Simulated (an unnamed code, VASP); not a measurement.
**Two plane-wave programs on P**

The input INCAR:

```
ALGO = Normal ; EDIFF = 1E-7
ENCUT = 520 ; GGA = PE
ISIF = 2 ; ISMEAR = 0
LASPH = T ; LCHARG = F
LREAL = F ; LWAVE = F
NBANDS = 42 ; NELM = 80
PREC = Accurate ; SIGMA = 0.1
```

File KPOINTS:

```
k-points
0
Gamma
  4 2 4
```

The input POSCAR:

```
P
1.0
    4.6793099552      0.0000000000      0.0000000000
    0.0000000000     12.8795513527      0.0000000000
   -0.4400168801      0.0000000000      4.6589432613
P
12
Direct
    0.5514355323      0.8824767434      0.1115286557
    0.1339726821      0.3811384016      0.1985804510
    0.8660273179      0.8811384016      0.8014195490
    0.4485644677      0.3824767434      0.8884713443
    0.8598517748      0.6182357510      0.2991971741
    0.4516534944      0.1179831230      0.3864436000
    0.5483465056      0.6179831230      0.6135564000
    0.1401482252      0.1182357510      0.7008028259
    0.8023617071      0.9994239605      0.4487907616
    0.1976382929      0.4994239605      0.5512092384
    0.2011193146      0.0012648477      0.0503890324
    0.7988806854      0.5012648477      0.9496109676
```

Input for the unnamed code:

```yaml
crystal:
  lattice:
    - [4.6793099552, 0.0, 0.0]
    - [0.0, 12.8795513527, 0.0]
    - [-0.4400168801, 0.0, 4.6589432613]
  atoms:
    - { symbol: P, position: [0.5514355323, 0.8824767434, 0.1115286557] }
    - { symbol: P, position: [0.1339726821, 0.3811384016, 0.198580451] }
    - { symbol: P, position: [0.8660273179, 0.8811384016, 0.801419549] }
    - { symbol: P, position: [0.4485644677, 0.3824767434, 0.8884713443] }
    - { symbol: P, position: [0.8598517748, 0.618235751, 0.2991971741] }
    - { symbol: P, position: [0.4516534944, 0.117983123, 0.3864436] }
    - { symbol: P, position: [0.5483465056, 0.617983123, 0.6135564] }
    - { symbol: P, position: [0.1401482252, 0.118235751, 0.7008028259] }
    - { symbol: P, position: [0.8023617071, 0.9994239605, 0.4487907616] }
    - { symbol: P, position: [0.1976382929, 0.4994239605, 0.5512092384] }
    - { symbol: P, position: [0.2011193146, 0.0012648477, 0.0503890324] }
    - { symbol: P, position: [0.7988806854, 0.5012648477, 0.9496109676] }
basis:
  ecutwfc: 420
kpoints:
  mp_grid: { grid: [4, 2, 4] }
hamiltonian:
  xc: pbe
scf:
  occupations: { method: gaussian, width: 0.1 }
  lower_state_search: "off"
output:
  forces: true
  stress: true
  eigenvalues: true
```

Change from the starting cell: the structure that the rattled cell fell into.

Alike in both runs: task single point; functional PBE; k mesh 4 × 2 × 4; occupations gaussian, width 0.1 eV; no spin polarisation.

|  | VASP | unnamed code |
| --- | --- | --- |
| version | VASP 6.6.1 | unnamed code |
| potentials or method | VASP PAW PBE potentials, release 64 (P) | scalar-relativistic, plane waves, PAW |
| plane-wave cutoff (eV) | 520 | 420 |
| valence electrons in the cell | 60 | 60 |

The unnamed code gave:

* gap on the k mesh at the Fermi level (eV): 0.64
* least direct gap on the mesh (eV): 0.66
* pressure (GPa): 0.0
* traceless stress, the component that is largest in VASP (GPa): 0.07
* rms of the force components (eV/Å): 0.055

Estimate VASP's values.

gap on the k mesh at the Fermi level (eV): 0.64; least direct gap on the mesh (eV): 0.67; pressure (GPa): -0.2; traceless stress, the component that is largest in VASP (GPa): 0.07; rms of the force components (eV/Å): 0.059.

Atom by atom the forces differ by 0.024 eV/Å (rms over components).

Cost of the runs:

|  | unnamed code | VASP |
| --- | --- | --- |
| wall time | 14 s | not given |
| run on | 1 thread | 1 core |
| processor | Intel Xeon Platinum 8488C (Sapphire Rapids) | Intel Xeon 8481C |
| launch command | `dft run input.yaml --threads 1 --pin off --max-ram 2560MiB --backend cpu --events-out ev --progress --plain --runs-dir out` | `mpirun -np 1 vasp_std > vasp.out` |

Each run was timed once on a shared host, so it is rough. A run may also have computed things that aren't shown. The unnamed code was a development build.
